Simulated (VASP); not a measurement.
# Al (Fm-3m) in VASP: single point with PBE

Aim: the single point of Al with PBE.

Program: VASP 6.6.1. These are calculated values, not measurements. Logs are shortened: lines on timing, memory, paths and dates and some standing lists are left out, and cuts for length are marked.

**1. The cell of the first run**

The structure is cubic, space group Fm-3m (No. 225). Conventional cell: a = 4.050 Å, b = 4.050 Å, c = 4.050 Å, α = 90.00°, β = 90.00°, γ = 90.00°. Al (site symmetry m-3m) has 12 Al at 2.86 Å within 3.8 Å.

**2. Single point, PBE**

INCAR reads:

```
SYSTEM = Al
ALGO = Normal
EDIFF = 1E-6
ENCUT = 500
GGA = PE
GGA_COMPAT = .FALSE.
ISIF = 2
ISMEAR = 0
LASPH = .TRUE.
LCHARG = .FALSE.
LREAL = .FALSE.
LWAVE = .FALSE.
NBANDS = 8
NELM = 120
PREC = Accurate
SIGMA = 0.05
```

KPOINTS reads:

```
k-points
0
G
  16 16 16
  0 0 0
```

POSCAR reads:

```
Al
1.0
    0.0000000000      2.0248050000      2.0248050000
    2.0248050000      0.0000000000      2.0248050000
    2.0248050000      2.0248050000      0.0000000000
Al
1
Direct
    0.0000000000      0.0000000000      0.0000000000
```

Potentials or basis: VASP PAW PBE potentials, release 64 (Al).

Run with:

```sh
$ cat potpaw_PBE.64/Al/POTCAR > POTCAR
$ mpirun -np 1 vasp_std > vasp.out
```

OUTCAR:

```text
SYSTEM = Al
   EDIFF = 1E-6
   ENCUT = 500
   GGA = PE
   ISIF = 2
   ISMEAR = 0
   LASPH = .TRUE.
   LREAL = .FALSE.
   NELM = 120
   PREC = Accurate

 ion  position               nearest neighbor table
   1  0.000  0.000  0.000-

  LATTYP: Found a face centered cubic cell.
 ALAT       =     4.0496100000

  Lattice vectors:

 A1 = (   0.0000000000,   2.0248050000,   2.0248050000)
 A2 = (   2.0248050000,   0.0000000000,   2.0248050000)
 A3 = (   2.0248050000,   2.0248050000,   0.0000000000)

Analysis of symmetry for initial positions (statically):
=====================================================================
 Subroutine PRICEL returns:
 Original cell was already a primitive cell.

 Routine SETGRP: Setting up the symmetry group for a
 face centered cubic supercell.

 Subroutine GETGRP returns: Found 48 space group operations
 (whereof 48 operations were pure point group operations)
 out of a pool of 48 trial point group operations.

The static configuration has the point symmetry O_h .

Analysis of symmetry for dynamics (positions and initial velocities):
=====================================================================
 Subroutine PRICEL returns:
 Original cell was already a primitive cell.

 Routine SETGRP: Setting up the symmetry group for a
 face centered cubic supercell.

 Subroutine GETGRP returns: Found 48 space group operations
 (whereof 48 operations were pure point group operations)
 out of a pool of 48 trial point group operations.

The dynamic configuration has the point symmetry O_h .

 Subroutine INISYM returns: Found 48 space group operations
 (whereof 48 operations are pure point group operations),
 and found     1 'primitive' translations

----------------------------------------------------------------------------------------

                                     Primitive cell

  volume of cell :      16.6027

  direct lattice vectors                    reciprocal lattice vectors
     0.000000000  2.024805000  2.024805000    -0.246937359  0.246937359  0.246937359
     2.024805000  0.000000000  2.024805000     0.246937359 -0.246937359  0.246937359
     2.024805000  2.024805000  0.000000000     0.246937359  0.246937359 -0.246937359

  length of vectors
     2.863506692  2.863506692  2.863506692     0.427708053  0.427708053  0.427708053

  position of ions in fractional coordinates (direct lattice)
     0.000000000  0.000000000  0.000000000

  ion indices of the primitive-cell ions
   primitive index   ion index
                 1           1

----------------------------------------------------------------------------------------

 KPOINTS: k-points

Automatic generation of k-mesh.
 Grid dimensions read from file:
 generate k-points for:   16   16   16

 Generating k-lattice:

  Cartesian coordinates                     Fractional coordinates (reciprocal lattice)
    -0.015433585  0.015433585  0.015433585     0.062500000  0.000000000  0.000000000
     0.015433585 -0.015433585  0.015433585     0.000000000  0.062500000  0.000000000
     0.015433585  0.015433585 -0.015433585     0.000000000  0.000000000  0.062500000

  Length of vectors
     0.026731753  0.026731753  0.026731753

  Shift w.r.t. Gamma in fractional coordinates (k-lattice)
     0.000000000  0.000000000  0.000000000

 Subroutine IBZKPT returns following result:
 ===========================================

 Found    145 irreducible k-points:

 Following reciprocal coordinates:
            Coordinates               Weight
  0.000000  0.000000  0.000000      1.000000
  0.062500  0.000000  0.000000      8.000000
  0.125000  0.000000  0.000000      8.000000
  0.187500  0.000000  0.000000      8.000000
  0.250000  0.000000  0.000000      8.000000
  0.312500  0.000000  0.000000      8.000000
[... 16 lines left out ...]
 -0.125000  0.062500  0.000000     24.000000
 -0.062500  0.062500  0.000000     12.000000
 [... further k-points ...]
   k-points           NKPTS =    145   k-points in BZ     NKDIM =    145   number of bands    NBANDS=      8
   number of dos      NEDOS =    301   number of ions     NIONS =      1
   total plane-waves  NPLWV =  13824
   dimension x,y,z NGX =    24 NGY =   24 NGZ =   24
   dimension x,y,z NGXF=    48 NGYF=   48 NGZF=   48
   ions per type =               1
   NGX,Y,Z   is equivalent  to a cutoff of  13.93, 13.93, 13.93 a.u.
   NGXF,Y,Z  is equivalent  to a cutoff of  27.87, 27.87, 27.87 a.u.
 SYSTEM =  Al
   PREC   = accura    normal or accurate (medium, high low for compatibility)
   ISTART =      0    job   : 0-new  1-cont  2-samecut
   ICHARG =      2    charge: 1-file 2-atom 10-const
   ISPIN  =      1    spin polarized calculation?
   LNONCOLLINEAR =      F non collinear calculations
   LSORBIT =      F    spin-orbit coupling
   LASPH  =      T    aspherical Exc in radial PAW
   ENCUT  =  500.0 eV  36.75 Ry    6.06 a.u.   5.22  5.22  5.22*2*pi/ulx,y,z
   NELM   =    120;   NELMIN=  2; NELMDL= -5     # of ELM steps
   EDIFF  = 0.1E-05   stopping-criterion for ELM
   LREAL  =      F    real-space projection
   EDIFFG = 0.1E-04   stopping-criterion for IOM
   NSW    =      0    number of steps for IOM
   IBRION =     -1    ionic relax: 0-MD 1-quasi-New 2-CG
   NFREE  =      0    steps in history (QN), initial steepest desc. (CG)
   ISIF   =      2    stress and relaxation
   ISYM   =      2    0-nonsym 1-usesym 2-fastsym
   POTIM  = 0.5000    time-step for ionic-motion
   TEBEG  =    0.0;   TEEND  =   0.0 temperature during run
   PSTRESS=    0.0 pullay stress
   NELECT =       3.0000    total number of electrons
   NUPDOWN=      -1.0000    fix difference up-down
   EMIN   =  10.00;   EMAX   =-10.00  energy-range for DOS
   EFERMI =   0.00;   METHOD = LEGACY
   ISMEAR =     0;   SIGMA  =   0.05  broadening in eV -4-tet -1-fermi 0-gaus
   EFERMI_NEDOS =   21; number of points for ismear=-14 and -15
   IALGO  =     38    algorithm
   IMIX   =      4    mixing-type and parameters
     AMIX     =   0.40;   BMIX     =  1.00
     AMIX_MAG =   1.60;   BMIX_MAG =  1.00
  volume/ion in A,a.u.               =      16.60       112.04
  Fermi-wavevector in a.u.,A,eV,Ry     =   0.925526  1.748991 11.654733  0.856599
  Thomas-Fermi vector in A             =   2.051390
   LORBIT       =      0    0 simple, 1 ext, 2 COOP (PROOUT), +10 PAW based schemes
   GGA     = PE    functional components
   LHFCALC =     F    Hartree Fock is set to
   AEXX    =    0.0000 exact exchange contribution
   IVDW    =     0    specifies the selected vdW correction
   LEPSILON=     F    determine dielectric tensor
   LRPA    =     F    only Hartree local field effects (RPA)
 non-spin polarized calculation
 Gauss-broadening in eV      SIGMA  =   0.05
  energy-cutoff  :      500.00
  volume of cell :       16.60
 maximum number of plane-waves:       444
 NGX is ok and might be reduce to    24

 number of electron       3.0000000 magnetization

 Free energy of the ion-electron system (eV)
  ---------------------------------------------------
  ext. energy  EPLUGINS =         0.00000000
  ---------------------------------------------------
  free energy    TOTEN  =        -3.75152623 eV

  energy without entropy =       -3.75128640  energy(sigma->0) =       -3.75140631

 E-fermi :   7.9719     XC(G=0): -10.1743

 val. band max:        7.9412201601   @ k =  -0.2500   0.3125   0.1250
 cond. band min:       8.0514010776   @ k =   0.4375   0.4375   0.0000
 fundamental gap:      0.1101809175
 Fermi energy:         7.9719183384

 k-point     1 :       0.0000    0.0000    0.0000
  band No.  band energies     occupation
      1      -3.1561      2.00000
      2      20.5203      0.00000
      3      20.5203      0.00000
      4      20.5203      0.00000
      5      21.9652      0.00000
      6      21.9652      0.00000
      7      21.9652      0.00000
      8      24.3563      0.00000

 k-point     2 :       0.0625    0.0000    0.0000
  band No.  band energies     occupation
      1      -3.0504      2.00000
      2      18.7301      0.00000
      3      20.1387      0.00000
      4      20.1387      0.00000
      5      22.5105      0.00000
      6      22.5105      0.00000
      7      22.5891      0.00000
      8      25.4478      0.00000

 k-point     3 :       0.1250    0.0000    0.0000
  band No.  band energies     occupation
      1      -2.7336      2.00000
      2      16.2212      0.00000
      3      19.5657      0.00000
      4      19.5657      0.00000
      5      22.5886      0.00000
      6      23.5128      0.00000
      7      23.5128      0.00000
      8      25.5432      0.00000

 k-point     4 :       0.1875    0.0000    0.0000
  band No.  band energies     occupation
      1      -2.2072      2.00000
      2      13.7347      0.00000
      3      19.1026      0.00000
      4      19.1026      0.00000
      5      22.3935      0.00000
      6      23.7029      0.00000
      7      23.7029      0.00000
      8      25.3751      0.00000

 k-point     5 :       0.2500    0.0000    0.0000
  band No.  band energies     occupation
      1      -1.4734      2.00000
      2      11.3621      0.00000
      3      18.7982      0.00000
      4      18.7982      0.00000
      5      22.2323      0.00000
      6      22.6335      0.00000
      7      22.6335      0.00000
      8      26.6241      0.00000
[... 177 lines left out ...]
 k-point    22 :      -0.1875    0.0625    0.0000
  band No.  band energies     occupation
      1      -1.8922      2.00000
      2      12.9931      0.00000
      3      17.1013      0.00000
      4      20.3137      0.00000
      5      22.2412      0.00000
      6      23.0022      0.00000
      7      23.8104      0.00000
      8      24.5739      0.00000

 k-point    23 :      -0.1250    0.0625    0.0000
  band No.  band energies     occupation
      1      -2.4877      2.00000
      2      15.4089      0.00000
      3      17.5648      0.00000
      4      20.6559      0.00000
      5      22.7340      0.00000
      6      23.1242      0.00000
      7      24.0859      0.00000
      8      24.5521      0.00000

 k-point    24 :      -0.0625    0.0625    0.0000
  band No.  band energies     occupation
      1      -2.8743      2.00000
      2      17.6637      0.00000
      3      18.3931      0.00000
      4      20.7945      0.00000
      5      22.1368      0.00000
      6      23.0074      0.00000
      7      23.6415      0.00000
      8      25.3396      0.00000

 [... further k-points ...]

------------------------ aborting loop because EDIFF is reached ----------------------------------------

  FORCE on cell =-STRESS in cart. coord.  units (eV):
  Direction    XX          YY          ZZ          XY          YZ          ZX
  --------------------------------------------------------------------------------------
  -------------------------------------------------------------------------------------
  Total       -0.0619726     -0.0619726     -0.0619726      0.0000000     -0.0000000      0.0000000
  in kB       -5.9804072     -5.9804072     -5.9804072      0.0000000     -0.0000000      0.0000000
  external PRESSURE =      -5.9804072 kB  Pullay stress =       0.0000000 kB

 VOLUME and BASIS-vectors are now :
 -----------------------------------------------------------------------------
  energy-cutoff  :      500.00
  volume of cell :       16.60
      direct lattice vectors                 reciprocal lattice vectors
     0.000000000  2.024805000  2.024805000    -0.246937359  0.246937359  0.246937359
     2.024805000  0.000000000  2.024805000     0.246937359 -0.246937359  0.246937359
     2.024805000  2.024805000  0.000000000     0.246937359  0.246937359 -0.246937359

 POSITION                                       TOTAL-FORCE (eV/Angst)
 -----------------------------------------------------------------------------------
      0.00000      0.00000      0.00000        -0.000000     -0.000000     -0.000000
 -----------------------------------------------------------------------------------
    total drift:                               -0.000000      0.000000      0.000000

  FREE ENERGIE OF THE ION-ELECTRON SYSTEM (eV)
  ---------------------------------------------------
  free  energy   TOTEN  =        -3.7515262317 eV

  energy  without entropy=       -3.7512863954  energy(sigma->0) =       -3.75140631
```

Wall time 11 s (1 thread of Intel Xeon 8481C, shared host); peak memory 0.14 GiB.

What came out:

```
Free energy            : -3.7515 eV
Pressure               : -0.6 GPa
Band gap on the k mesh : zero (an odd number of electrons rules out a gap without spin polarisation)
```

Levels at points of the mesh, in eV from the Fermi level:
| k point | band 1 | band 2 | band 3 | band 4 | band 5 | band 6 |
| --- | --- | --- | --- | --- | --- | --- |
| (0.00, 0.00, 0.00) | -11.13 | 12.55 | 12.55 | 12.55 | 13.99 | 13.99 |
| (0.50, 0.00, 0.00) | -4.60 | -4.41 | 11.31 | 11.31 | 11.40 | 11.40 |
| (0.50, 0.50, 0.00) | -2.95 | -1.64 | 5.22 | 5.53 | 5.53 | 8.97 |

The gap in the log of VASP goes by the Fermi energy; the results here count the filled bands.